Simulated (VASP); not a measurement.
A run of VASP 6.6.1 is set up as follows.

The input INCAR:

```
PREC = Accurate
ENCUT = 600
EDIFF = 1E-6
ISMEAR = 0
SIGMA = 0.05
LREAL = False
LASPH = True
NELM = 120
ALGO = Normal
ISIF = 2
LWAVE = False
LCHARG = False
GGA = PE
NBANDS = 26
GGA_COMPAT = False
```

KPOINTS

```
regular mesh
0
Gamma
  14 14 14
```

POSCAR

```
CrCuO2
1.0
    1.3384417522      0.7727497059      6.1062745000
   -1.3384417522      0.7727497059      6.1062745000
    0.0000000000     -1.5454994119      6.1062745000
Cr Cu O
1 1 2
Direct
    0.5000000000      0.5000000000      0.5000000000
    0.0000000000      0.0000000000      0.0000000000
    0.1019991550      0.1019991550      0.1019991550
    0.8980008450      0.8980008450      0.8980008450
```

Potentials or basis: VASP PAW PBE potentials, release 64 (Cr_pv, Cu, O).

Command:

```sh
$ cat potpaw_PBE.64/Cr_pv/POTCAR potpaw_PBE.64/Cu/POTCAR potpaw_PBE.64/O/POTCAR > POTCAR
$ mpirun -np 1 vasp_std > vasp.out
```

Problem. What does it give for the pressure?

Solution. 8.2 GPa.

Problem. What does it give for the largest force?

Solution. 0.006 eV/Å.

Problem. Predict the band gap on the k mesh.

Solution. Zero (an odd number of electrons rules out a gap without spin polarisation).

Stress tensor (GPa, compression positive):
```
7.99 0.00 0.00
0.00 7.99 0.00
0.00 0.00 8.56
```

Caveat: the cell stands under pressure; an odd number of electrons without spin polarisation forces a metal; a magnetic or distorted state may lie lower; the run has no spin polarisation; semilocal functionals often make such compounds metallic where correlation or magnetic order opens a gap, which also shifts bond lengths. With open d or f shells a metallic result of PBE can be an artefact of self-interaction; +U or a hybrid may open a gap.

The PBE single point behind this (4 atoms in its input) took 23 min of wall time on one MPI rank of virtual AMD Turin. The host was shared with other jobs.
